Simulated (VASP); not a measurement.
# Si (Cmme) in VASP: notebook

Si is run at these levels: LDA; tasks: single point.

Everything below comes from runs of VASP 6.6.1. Logs are shortened: lines on timing, memory, paths and dates and some standing lists are left out, and cuts for length are marked.

## 1. The cell of the first run

It takes space group Cmme (No. 67, orthorhombic). Conventional cell: a = 4.869 Å, b = 9.104 Å, c = 5.328 Å, α = 90.00°, β = 90.00°, γ = 90.00°. Si (site symmetry mm2) has 8 Si at 2.44 to 2.88 Å within 3.2 Å. Si (site symmetry mm2) has 8 Si at 2.45 to 2.88 Å within 3.2 Å. Si (site symmetry m) has 8 Si at 2.46 to 2.85 Å within 3.2 Å.

## 2. Single point, LDA (atoms displaced along a vibrational mode)

Contents of INCAR:

```
PREC = Accurate
ENCUT = 520
EDIFF = 1E-6
ISMEAR = 0
SIGMA = 0.15
LREAL = F
LASPH = T
NELM = 60
ALGO = Normal
ISIF = 2
LWAVE = F
LCHARG = T
LELF = T
LVHAR = T
NBANDS = 26
```

Contents of KPOINTS:

```
regular mesh
0
Gamma
  10 10 8
```

Contents of POSCAR:

```
Si
1.0
    4.5521371177     -2.4347064048      0.0000000000
    4.5521371177      2.4347064048      0.0000000000
    0.0000000000      0.0000000000      5.3276483681
Si
8
Direct
    0.5000000000      0.5000000000      0.7652995482
    0.5000000000      0.5000000000      0.2242869282
    1.0000000000      0.0000000000      0.2757130718
    0.0000000000      1.0000000000      0.7347004518
    0.7262158274      0.7262158274      0.5140775056
    0.2262158274      0.2262158274     -0.0140775056
    0.2737841726      0.2737841726      0.5140775056
    0.7737841726      0.7737841726     -0.0140775056
```

Potentials or basis: VASP PAW LDA potentials, release 64 (Si).

Started as:

```bash
$ cat potpaw_LDA.64/Si/POTCAR > POTCAR
$ mpirun -np 1 vasp_std > vasp.out
```

OUTCAR:

```text
PREC = Accurate
   ENCUT = 520
   EDIFF = 1E-6
   ISMEAR = 0
   LREAL = F
   LASPH = T
   NELM = 60
   ISIF = 2

 ion  position               nearest neighbor table
   1  0.500  0.500  0.765-   4 2.44   4 2.44   2 2.45   5 2.46   7 2.46   6 2.76   8 2.76   2 2.88

   2  0.500  0.500  0.224-   1 2.45   3 2.45   3 2.45   5 2.57   7 2.57   6 2.80   8 2.80   1 2.88

   3  0.000  0.000  0.276-   4 2.45   2 2.45   2 2.45   6 2.57   8 2.57   7 2.80   5 2.80   4 2.88

   4  0.000  0.000  0.735-   1 2.44   1 2.44   3 2.45   6 2.46   8 2.46   7 2.76   5 2.76   3 2.88

   5  0.726  0.726  0.514-   1 2.46   7 2.47   7 2.47   8 2.55   2 2.57   4 2.76   3 2.80   8 2.85

   6  0.226  0.226  0.986-   4 2.46   8 2.47   8 2.47   7 2.55   3 2.57   1 2.76   2 2.80   7 2.85

   7  0.274  0.274  0.514-   1 2.46   5 2.47   5 2.47   6 2.55   2 2.57   4 2.76   3 2.80   6 2.85

   8  0.774  0.774  0.986-   4 2.46   6 2.47   6 2.47   5 2.55   3 2.57   1 2.76   2 2.80   5 2.85

  LATTYP: Found a base centered orthorhombic cell.
 ALAT       =     4.8694128096
 B/A-ratio  =     1.8696862623
 C/A-ratio  =     1.0941048903

  Lattice vectors:

 A1 = (  -4.5521371177,  -2.4347064048,   0.0000000000)
 A2 = (   4.5521371177,  -2.4347064048,   0.0000000000)
 A3 = (   0.0000000000,   0.0000000000,   5.3276483681)

Analysis of symmetry for initial positions (statically):
=====================================================================
 Subroutine PRICEL returns:
 Original cell was already a primitive cell.

 Routine SETGRP: Setting up the symmetry group for a
 base centered orthorhombic supercell.

 Subroutine GETGRP returns: Found  8 space group operations
 (whereof  4 operations were pure point group operations)
 out of a pool of  8 trial point group operations.

The static configuration has the point symmetry C_2v.
 The point group associated with its full space group is D_2h.

Analysis of symmetry for dynamics (positions and initial velocities):
=====================================================================
 Subroutine PRICEL returns:
 Original cell was already a primitive cell.

 Routine SETGRP: Setting up the symmetry group for a
 base centered orthorhombic supercell.

 Subroutine GETGRP returns: Found  8 space group operations
 (whereof  4 operations were pure point group operations)
 out of a pool of  8 trial point group operations.

The dynamic configuration has the point symmetry C_2v.
 The point group associated with its full space group is D_2h.

 Subroutine INISYM returns: Found  8 space group operations
 (whereof  4 operations are pure point group operations),
 and found     1 'primitive' translations

----------------------------------------------------------------------------------------

                                     Primitive cell

  volume of cell :     118.0939

  direct lattice vectors                    reciprocal lattice vectors
     4.552137118 -2.434706405  0.000000000     0.109838519 -0.205363570  0.000000000
     4.552137118  2.434706405  0.000000000     0.109838519  0.205363570  0.000000000
     0.000000000  0.000000000  5.327648368     0.000000000  0.000000000  0.187700075

  length of vectors
     5.162339355  5.162339355  5.327648368     0.232892027  0.232892027  0.187700075

  position of ions in fractional coordinates (direct lattice)
     0.500000000  0.500000000  0.765299548
     0.500000000  0.500000000  0.224286928
     0.000000000  0.000000000  0.275713072
     0.000000000  0.000000000  0.734700452
     0.726215827  0.726215827  0.514077506
     0.226215827  0.226215827  0.985922494
     0.273784173  0.273784173  0.514077506
     0.773784173  0.773784173  0.985922494

  ion indices of the primitive-cell ions
   primitive index   ion index
                 1           1
                 2           2
                 3           3
                 4           4
                 5           5
                 6           6
                 7           7
                 8           8

----------------------------------------------------------------------------------------

 KPOINTS: regular mesh

Automatic generation of k-mesh.
 Grid dimensions read from file:
 generate k-points for:   10   10    8

 Generating k-lattice:

  Cartesian coordinates                     Fractional coordinates (reciprocal lattice)
     0.010983852 -0.020536357  0.000000000     0.100000000  0.000000000  0.000000000
     0.010983852  0.020536357  0.000000000     0.000000000  0.100000000  0.000000000
     0.000000000  0.000000000  0.023462509     0.000000000  0.000000000  0.125000000

  Length of vectors
     0.023289203  0.023289203  0.023462509

  Shift w.r.t. Gamma in fractional coordinates (k-lattice)
     0.000000000  0.000000000  0.000000000

 Subroutine IBZKPT returns following result:
 ===========================================

 Found    155 irreducible k-points:

 Following reciprocal coordinates:
            Coordinates               Weight
  0.000000  0.000000  0.000000      1.000000
  0.100000  0.000000  0.000000      4.000000
  0.200000  0.000000  0.000000      4.000000
  0.300000  0.000000  0.000000      4.000000
  0.400000  0.000000  0.000000      4.000000
  0.500000  0.000000  0.000000      2.000000
[... 16 lines left out ...]
  0.300000  0.300000  0.000000      2.000000
  0.400000  0.300000  0.000000      4.000000
 [... further k-points ...]
   k-points           NKPTS =    155   k-points in BZ     NKDIM =    155   number of bands    NBANDS=     26
   number of dos      NEDOS =    301   number of ions     NIONS =      8
   total plane-waves  NPLWV =  64000
   dimension x,y,z NGX =    40 NGY =   40 NGZ =   40
   dimension x,y,z NGXF=    80 NGYF=   80 NGZF=   80
   ions per type =               8
   NGX,Y,Z   is equivalent  to a cutoff of  12.88, 12.88, 12.48 a.u.
   NGXF,Y,Z  is equivalent  to a cutoff of  25.76, 25.76, 24.96 a.u.
 SYSTEM =  unknown system
   PREC   = accura    normal or accurate (medium, high low for compatibility)
   ISTART =      0    job   : 0-new  1-cont  2-samecut
   ICHARG =      2    charge: 1-file 2-atom 10-const
   ISPIN  =      1    spin polarized calculation?
   LNONCOLLINEAR =      F non collinear calculations
   LSORBIT =      F    spin-orbit coupling
   LASPH  =      T    aspherical Exc in radial PAW
   ENCUT  =  520.0 eV  38.22 Ry    6.18 a.u.   9.60  9.60  9.91*2*pi/ulx,y,z
   NELM   =     60;   NELMIN=  2; NELMDL= -5     # of ELM steps
   EDIFF  = 0.1E-05   stopping-criterion for ELM
   LREAL  =      F    real-space projection
   EDIFFG = 0.1E-04   stopping-criterion for IOM
   NSW    =      0    number of steps for IOM
   IBRION =     -1    ionic relax: 0-MD 1-quasi-New 2-CG
   NFREE  =      0    steps in history (QN), initial steepest desc. (CG)
   ISIF   =      2    stress and relaxation
   ISYM   =      2    0-nonsym 1-usesym 2-fastsym
   POTIM  = 0.5000    time-step for ionic-motion
   TEBEG  =    0.0;   TEEND  =   0.0 temperature during run
   PSTRESS=    0.0 pullay stress
   NELECT =      32.0000    total number of electrons
   NUPDOWN=      -1.0000    fix difference up-down
   EMIN   =  10.00;   EMAX   =-10.00  energy-range for DOS
   EFERMI =   0.00;   METHOD = LEGACY
   ISMEAR =     0;   SIGMA  =   0.15  broadening in eV -4-tet -1-fermi 0-gaus
   EFERMI_NEDOS =   21; number of points for ismear=-14 and -15
   IALGO  =     38    algorithm
   IMIX   =      4    mixing-type and parameters
     AMIX     =   0.40;   BMIX     =  1.00
     AMIX_MAG =   1.60;   BMIX_MAG =  1.00
  volume/ion in A,a.u.               =      14.76        99.62
  Fermi-wavevector in a.u.,A,eV,Ry     =   1.059373  2.001925 15.269433  1.122272
  Thomas-Fermi vector in A             =   2.194716
   LORBIT       =      0    0 simple, 1 ext, 2 COOP (PROOUT), +10 PAW based schemes
   GGA     = CA    functional components
   LHFCALC =     F    Hartree Fock is set to
   AEXX    =    0.0000 exact exchange contribution
   IVDW    =     0    specifies the selected vdW correction
   LEPSILON=     F    determine dielectric tensor
   LRPA    =     F    only Hartree local field effects (RPA)
 non-spin polarized calculation
 Gauss-broadening in eV      SIGMA  =   0.15
  energy-cutoff  :      520.00
  volume of cell :      118.09
 maximum number of plane-waves:      3202
 NGX is ok and might be reduce to    40

 number of electron      32.0000001 magnetization

 Free energy of the ion-electron system (eV)
  ---------------------------------------------------
  ext. energy  EPLUGINS =         0.00000000
  ---------------------------------------------------
  free energy    TOTEN  =       -45.89224691 eV

  energy without entropy =      -45.86432447  energy(sigma->0) =      -45.87828569

 E-fermi :   9.5337     XC(G=0): -11.1144

 val. band max:        9.5263417905   @ k =  -0.4000   0.4000   0.1250
 cond. band min:       9.5438065934   @ k =   0.4000   0.3000   0.2500
 fundamental gap:      0.0174648029
 Fermi energy:         9.5336643893

 k-point     1 :       0.0000    0.0000    0.0000
  band No.  band energies     occupation
      1      -4.4902      2.00000
      2       0.4920      2.00000
      3       0.5229      2.00000
      4       1.9767      2.00000
      5       2.2433      2.00000
      6       2.3944      2.00000
[... 18 lines left out ...]
     25      15.7456      0.00000
     26      17.2071      0.00000

 k-point     2 :       0.1000    0.0000    0.0000
  band No.  band energies     occupation
      1      -4.4128      2.00000
      2       0.5609      2.00000
      3       0.5957      2.00000
      4       1.4710      2.00000
      5       1.6759      2.00000
      6       2.1553      2.00000
[... 18 lines left out ...]
     25      15.8705      0.00000
     26      15.9443      0.00000

 k-point     3 :       0.2000    0.0000    0.0000
  band No.  band energies     occupation
      1      -4.1807      2.00000
      2       0.3144      2.00000
      3       0.7516      2.00000
      4       0.8304      2.00000
      5       1.3144      2.00000
      6       1.6756      2.00000
[... 18 lines left out ...]
     25      15.5876      0.00000
     26      16.1217      0.00000

 k-point     4 :       0.3000    0.0000    0.0000
  band No.  band energies     occupation
      1      -3.7950      2.00000
      2      -0.7692      2.00000
      3       0.8694      2.00000
      4       1.1672      2.00000
      5       1.2885      2.00000
      6       1.2925      2.00000
[... 18 lines left out ...]
     25      15.1369      0.00000
     26      15.5607      0.00000

 k-point     5 :       0.4000    0.0000    0.0000
  band No.  band energies     occupation
      1      -3.2573      2.00000
      2      -1.7381      2.00000
      3       0.7942      2.00000
      4       0.9637      2.00000
      5       1.7233      2.00000
      6       1.7394      2.00000
[... 18 lines left out ...]
     25      15.3046      0.00000
     26      15.6571      0.00000

 k-point     6 :       0.5000    0.0000    0.0000
  band No.  band energies     occupation
      1      -2.5702      2.00000
      2      -2.5702      2.00000
      3       0.8120      2.00000
      4       0.8120      2.00000
      5       2.3432      2.00000
      6       2.3432      2.00000
[... 427 lines left out ...]
 k-point    21 :      -0.3000    0.2000    0.0000
  band No.  band energies     occupation
      1      -2.9825      2.00000
      2      -1.6209      2.00000
      3      -0.9169      2.00000
      4       1.9555      2.00000
      5       1.9940      2.00000
      6       3.0081      2.00000
[... 18 lines left out ...]
     25      14.1291      0.00000
     26      15.5554      0.00000

 k-point    22 :      -0.2000    0.2000    0.0000
  band No.  band energies     occupation
      1      -3.5331      2.00000
      2      -0.7371      2.00000
      3      -0.5545      2.00000
      4       1.4261      2.00000
      5       1.4615      2.00000
      6       2.9094      2.00000
[... 18 lines left out ...]
     25      15.1368      0.00000
     26      15.2258      0.00000

 k-point    23 :       0.3000    0.3000    0.0000
  band No.  band energies     occupation
      1      -3.8678      2.00000
      2      -1.1275      2.00000
      3       0.8793      2.00000
      4       1.0831      2.00000
      5       1.1237      2.00000
      6       2.7083      2.00000
[... 18 lines left out ...]
     25      14.7070      0.00000
     26      14.8037      0.00000

 k-point    24 :       0.4000    0.3000    0.0000
  band No.  band energies     occupation
      1      -3.5843      2.00000
      2      -1.5229      2.00000
      3       0.2539      2.00000
      4       1.3192      2.00000
      5       1.3708      2.00000
      6       3.2189      2.00000
[... 18 lines left out ...]
     25      13.9902      0.00000
     26      14.1512      0.00000

 [... further k-points ...]
[... 5 lines left out ...]
  --------------------------------------------------------------------------------------
  -------------------------------------------------------------------------------------
  Total        0.5326727      0.2246130      0.3907514      0.0000000      0.0000000      0.0000000
  in kB        7.2267582      3.0473201      5.3013156      0.0000000      0.0000000      0.0000000
  external PRESSURE =       5.1917980 kB  Pullay stress =       0.0000000 kB

 VOLUME and BASIS-vectors are now :
 -----------------------------------------------------------------------------
  energy-cutoff  :      520.00
  volume of cell :      118.09
      direct lattice vectors                 reciprocal lattice vectors
     4.552137118 -2.434706405  0.000000000     0.109838519 -0.205363570  0.000000000
     4.552137118  2.434706405  0.000000000     0.109838519  0.205363570  0.000000000
     0.000000000  0.000000000  5.327648368     0.000000000  0.000000000  0.187700075

 POSITION                                       TOTAL-FORCE (eV/Angst)
 -----------------------------------------------------------------------------------
      4.55214      0.00000      4.07725         0.000000      0.000000      0.189177
      4.55214      0.00000      1.19492        -0.000000      0.000000      0.114664
      0.00000      0.00000      1.46890         0.000000      0.000000     -0.114664
      0.00000      0.00000      3.91423         0.000000      0.000000     -0.189177
      6.61167      0.00000      2.73882         0.031697      0.000000     -0.457458
      2.05953      0.00000      5.25265         0.031697      0.000000      0.457458
      2.49261      0.00000      2.73882        -0.031697      0.000000     -0.457458
      7.04474      0.00000      5.25265        -0.031697      0.000000      0.457458
 -----------------------------------------------------------------------------------
    total drift:                                0.000000     -0.000000      0.000000

  FREE ENERGIE OF THE ION-ELECTRON SYSTEM (eV)
  ---------------------------------------------------
  free  energy   TOTEN  =       -45.8922469126 eV

  energy  without entropy=      -45.8643244668  energy(sigma->0) =      -45.87828569
```

It took 6.1 min on 1 thread of Intel Xeon Platinum 8488C (Sapphire Rapids), shared host; peak memory 0.41 GiB.

What came out:

| Quantity | Value |
| --- | --- |
| Free energy | -45.8922 eV |
| Pressure | 0.5 GPa |
| Largest force | 0.459 eV/Å |
| Band gap on the k mesh | zero (bands 16 and 17 overlap by 3.19 eV) |

Forces in eV/Å, atoms in the order of the input:
```
Si   0.000  0.000  0.189
Si   0.000  0.000  0.115
Si   0.000  0.000 -0.115
Si   0.000  0.000 -0.189
Si   0.032  0.000 -0.457
Si   0.032  0.000  0.457
Si  -0.032  0.000 -0.457
Si  -0.032  0.000  0.457
```

Levels at points of the mesh, in eV from the Fermi level:
| k point | band 12 | band 13 | band 14 | band 15 | band 16 | band 17 | band 18 | band 19 | band 20 | band 21 |
| --- | --- | --- | --- | --- | --- | --- | --- | --- | --- | --- |
| (0.00, 0.00, 0.00) | -2.50 | -2.46 | -2.25 | -2.04 | -2.00 | -1.95 | -1.80 | -1.70 | 1.27 | 1.68 |
| (0.50, 0.00, 0.00) | -3.68 | -2.16 | -2.16 | -0.45 | -0.45 | 2.18 | 2.18 | 2.42 | 2.42 | 3.02 |
| (0.50, 0.50, 0.00) | -2.64 | -2.61 | -1.96 | -1.65 | 0.47 | 1.13 | 1.40 | 1.86 | 2.52 | 3.05 |
| (0.00, 0.00, 0.50) | -4.56 | -4.35 | -3.90 | -2.92 | -2.62 | 2.60 | 2.97 | 3.11 | 3.58 | 3.63 |
| (0.50, 0.00, 0.50) | -1.43 | -1.17 | -1.17 | -0.01 | -0.01 | 0.28 | 0.28 | 0.54 | 0.54 | 2.77 |
| (0.50, 0.50, 0.50) | -1.44 | -1.35 | -1.11 | -1.09 | -0.90 | -0.89 | -0.21 | 1.85 | 1.98 | 2.08 |

Caveat: the cell differs from its parent crystal (atoms displaced along a vibrational mode).

## 3. Single point, LDA (atoms displaced along a vibrational mode)

Contents of INCAR:

```
SYSTEM = Si
ALGO = Normal ; EDIFF = 1E-6
ENCUT = 520 ; GGA = CA
ISIF = 2 ; ISMEAR = 0
LASPH = .True. ; LCHARG = .True.
LELF = .True. ; LREAL = .False.
LVHAR = .True. ; LWAVE = .False.
NBANDS = 26 ; NELM = 60
PREC = Accurate ; SIGMA = 0.15
```

Contents of KPOINTS:

```
k-points
0
Gamma
  10 10 8
  0 0 0
```

Contents of POSCAR:

```
Si
1.0
    4.5521371177     -2.4347064048      0.0000000000
    4.5521371177      2.4347064048      0.0000000000
    0.0000000000      0.0000000000      5.3276483681
Si
8
Direct
    0.5000000000      0.5000000000      0.7687707227
    0.5000000000      0.5000000000      0.2277581027
    1.0000000000      0.0000000000      0.2722418973
    0.0000000000      1.0000000000      0.7312292773
    0.7262158274      0.7262158274      0.5046925019
    0.2262158274      0.2262158274     -0.0046925019
    0.2737841726      0.2737841726      0.5046925019
    0.7737841726      0.7737841726     -0.0046925019
```

Potentials or basis: VASP PAW LDA potentials, release 64 (Si).

Started as:

```bash
$ cat potpaw_LDA.64/Si/POTCAR > POTCAR
$ mpirun -np 1 vasp_std > vasp.out
```

Run time: 6.4 min. Hardware: 1 thread of Intel Xeon Platinum 8488C (Sapphire Rapids), shared host; peak memory 0.41 GiB.

It converged, with:

| Item | Value |
| --- | --- |
| Free energy | -45.9584 eV |
| Pressure | 0.1 GPa |
| Largest force | 0.141 eV/Å |
| Band gap on the k mesh | zero (bands 16 and 17 overlap by 3.23 eV) |

Forces in eV/Å, atoms in the order of the input:
```
Si   0.000  0.000  0.067
Si   0.000  0.000  0.035
Si   0.000  0.000 -0.035
Si   0.000  0.000 -0.067
Si   0.004  0.000 -0.141
Si   0.004  0.000  0.141
Si  -0.004  0.000 -0.141
Si  -0.004  0.000  0.141
```

Stress tensor (GPa, compression positive):
```
 0.26  0.00  0.00
 0.00  0.08  0.00
 0.00  0.00 -0.15
```

Levels at points of the mesh, in eV from the Fermi level:
```tsv
k point	band 12	band 13	band 14	band 15	band 16	band 17	band 18	band 19	band 20	band 21
(0.00, 0.00, 0.00)	-2.56	-2.48	-2.26	-2.07	-2.01	-1.98	-1.82	-1.72	1.26	1.64
(0.50, 0.00, 0.00)	-3.71	-2.14	-2.14	-0.44	-0.44	2.22	2.22	2.36	2.36	3.03
(0.50, 0.50, 0.00)	-2.64	-2.61	-1.98	-1.67	0.49	1.15	1.42	1.83	2.50	3.04
(0.00, 0.00, 0.50)	-4.44	-4.35	-4.12	-2.84	-2.74	2.70	2.83	3.27	3.44	3.61
(0.50, 0.00, 0.50)	-1.42	-1.12	-1.12	0.06	0.06	0.27	0.27	0.37	0.37	2.86
(0.50, 0.50, 0.50)	-1.51	-1.28	-1.20	-1.15	-1.05	-0.67	-0.44	2.05	2.07	2.08
```

Caveat: the cell differs from its parent crystal (atoms displaced along a vibrational mode).
